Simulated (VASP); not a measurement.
Sn3Se, 4 atoms in the cell. Symmetry: R-3m, No. 166, trigonal system. The conventional cell has a = 6.886 Å, b = 6.886 Å, c = 7.843 Å, α = 90.00°, β = 90.00°, γ = 120.00°. Within 4.3 Å of Sn (site symmetry 2/m) lie 8 Sn at 3.28 to 3.44 Å and 4 Se at 3.28 to 3.44 Å. Within 4.3 Å of Se (site symmetry -3m) lie 12 Sn at 3.28 to 3.44 Å.  This cell differs from its parent crystal: ratio of the length along [111] to the lengths across it x 0.93, volume and fractional coordinates fixed.

```yaml
Program: VASP 6.6.1
Task: single point
Functional: PBE
Potentials_or_basis: VASP PAW PBE potentials, release 64 (Sn_d, Se)
Cutoff: 520 eV
k_mesh: 12 × 12 × 12
Occupations: gaussian, width 0.15 eV
Spin: no spin polarisation
Dipole_correction: no
Further_INCAR_settings: ALGO = Normal; EDIFF = 1e-07; NBANDS = 32
```

Potentials or basis: VASP PAW PBE potentials, release 64 (Sn_d, Se).

The run is started by

```console
$ cat potpaw_PBE.64/Sn_d/POTCAR potpaw_PBE.64/Se/POTCAR > POTCAR
$ mpirun -np 1 vasp_std > vasp.out
```

Hardware: 1 thread of AMD EPYC 9R45 96-Core Processor (Zen 5), with other jobs on the host.

Task: How long does it take, and how much memory?

Result: Run time: 4.4 min on 1 thread of AMD EPYC 9R45 96-Core Processor (Zen 5) (shared host), peak memory 0.56 GiB. Counts: scf iterations 13, k points 189.
